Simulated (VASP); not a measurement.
SiH4C16: single point with LDA

SiH4C16, a slab with vacuum:

```
CELL_PARAMETERS angstrom
5.04874 0.00000 0.00000
2.52437 4.37234 0.00000
0.00000 0.00000 15.67643
ATOMIC_POSITIONS crystal
H 0.16667 0.16667 0.06379
H 0.66667 0.16667 0.06379
H 0.16667 0.66667 0.06379
H 0.66667 0.66667 0.06379
C 0.16667 0.16667 0.13396
C 0.66667 0.16667 0.13396
C 0.16667 0.66667 0.13396
C 0.66667 0.66667 0.13396
C 0.83333 0.33333 0.16683
C 0.33333 0.33333 0.16683
C 0.83333 0.83333 0.16683
C 0.33333 0.83333 0.16683
C 0.83399 0.33213 0.27029
C 0.33334 0.33341 0.25920
C 0.83397 0.83399 0.27030
C 0.33211 0.83402 0.27029
C 0.00001 0.00004 0.28937
C 0.49648 0.00711 0.29700
C 0.00708 0.49652 0.29700
C 0.49650 0.49654 0.29701
Si 0.33333 0.33353 0.38658
```

```yaml
Program: VASP 6.6.1
Task: single point
Functional: LDA
Potentials_or_basis: VASP PAW LDA potentials, release 64 (H, C, Si)
Cutoff: 520 eV
k_mesh: 3 × 3 × 1
Occupations: gaussian, width 0.05 eV
Spin: collinear spin
Starting_moments: "[0.0, 0.0, 0.0, 0.0, 0.0, 0.0, 0.0, 0.0, 0.0, 0.0, 0.0, 0.0, 0.0, 0.0, 0.0, 0.0, 0.0, 0.0, 0.0, 0.0, 1.0] μB"
Dipole_correction: no
Further_INCAR_settings: ALGO = Normal; EDIFF = 1e-06; NBANDS = 56; NELMDL = -8
```

```yaml
Largest_force: 3.293 eV/Å
Net_moment: 0.24 μB per cell
Site_moments: H +0.00, -0.00 (each value once); C +0.00, +0.01, -0.00, +0.02 (each value once); Si +0.04 μB
Valence_electrons_inside_the_program's_atomic_spheres: H 0.68; C 2.59, 2.52, 2.61, 2.54, 2.64, 2.55 (each value once); Si 1.61
```

Forces in eV/Å, atoms in the order of the input:
```
H   -0.003 -0.002 -0.255
H    0.004 -0.002 -0.255
H    0.000  0.004 -0.255
H    0.000  0.000 -0.297
C   -0.143 -0.082  1.773
C    0.143 -0.083  1.773
C    0.000  0.165  1.773
C    0.000  0.000  1.964
C    0.001  0.038 -1.048
C    0.002  0.002 -3.293
C   -0.030 -0.017 -1.048
C    0.033 -0.017 -1.048
C   -0.005 -0.077  0.242
C    0.001 -0.004 -0.078
C    0.065  0.039  0.239
C   -0.069  0.036  0.243
C    0.003  0.001 -0.349
C    0.001 -0.068 -0.058
C   -0.061  0.036 -0.060
C    0.060  0.034 -0.065
Si  -0.001 -0.004  0.103
```

Levels at points of the mesh, in eV from the Fermi level:
Spin up:
```csv
k point,band 33,band 34,band 35,band 36,band 37,band 38,band 39,band 40
"(0.00, 0.00, 0.00)",-2.70,-1.56,-1.56,-0.62,0.07,2.20,3.55,4.09
```
Spin down:
```tsv
k point	band 34	band 35	band 36	band 37	band 38	band 39
(0.00, 0.00, 0.00)	-1.55	-1.55	-0.55	0.13	2.22	3.57
```

It took 14 min on 1 thread of Oxide Virtual Turin-like Processor, with other jobs on the host, peak memory 0.43 GiB.

Caveat: the k points lie up to 0.48 Å⁻¹ apart; there is no dipole correction, which matters where the two faces differ.
